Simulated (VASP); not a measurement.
## GaN: single point with PBE

Crystal: GaN.

```
Ga N
1.0
    -4.54848   -4.54848    4.54848
     4.54848   -4.54848   -4.54848
     4.54848    4.54848    4.54848
Ga N
16 16
Cartesian
  2.2742 -2.2742 0.0000
  4.5485 0.0000 0.0000
  0.0000 -2.2742 2.2742
  2.2742 0.0000 2.2742
  4.5485 2.2742 2.2742
  2.2742 -2.2742 4.5485
  0.0000 -4.5485 0.0000
  4.5485 -2.2742 -2.2742
  -2.2742 -2.2742 4.5485
  0.0000 0.0000 4.5485
  2.2742 2.2742 4.5485
  0.0000 0.0000 0.0000
  -2.2742 -4.5485 2.2742
  2.2742 -4.5485 2.2742
  4.5485 -2.2742 2.2742
  2.2742 -4.5485 -2.2742
  3.4114 -3.4114 -1.1371
  5.6856 -1.1371 -1.1371
  1.1371 -3.4114 1.1371
  3.4114 -1.1371 1.1371
  5.6856 1.1371 1.1371
  3.4114 -3.4114 3.4114
  1.1371 -5.6856 -1.1371
  1.1371 1.1371 1.1371
  -1.1371 -3.4114 3.4114
  1.1371 -1.1371 3.4114
  3.4114 1.1371 3.4114
  1.1371 -1.1371 -1.1371
  -1.1371 -5.6856 1.1371
  -1.1371 -1.1371 5.6856
  1.1371 1.1371 5.6856
  -1.1371 -1.1371 1.1371
```

- Program: VASP 6.6.1
- Task: single point
- Functional: PBE
- Potentials or basis: VASP PAW PBE potentials, release 64 (Ga_d, N)
- Cutoff: 600 eV
- k mesh: 2 × 2 × 2, shifted
- Occupations: gaussian, width 0.01 eV
- Spin: no spin polarisation

```
Pressure               : -0.1 GPa
Band gap on the k mesh : 3.55 eV
```

Levels at points of the mesh, in eV from the valence-band top:
```csv
k point,band 141,band 142,band 143,band 144,band 145,band 146,band 147,band 148
"(0.25, 0.25, 0.25)",-0.04,-0.04,-0.04,-0.04,4.35,4.35,4.35,4.35
```

Wall time 13 min on 1 thread of Oxide Virtual Turin-like Processor (shared host), peak memory 0.56 GiB.

Caveat: a shifted mesh leaves out Γ, where band edges can lie. A k mesh can miss the band edges.
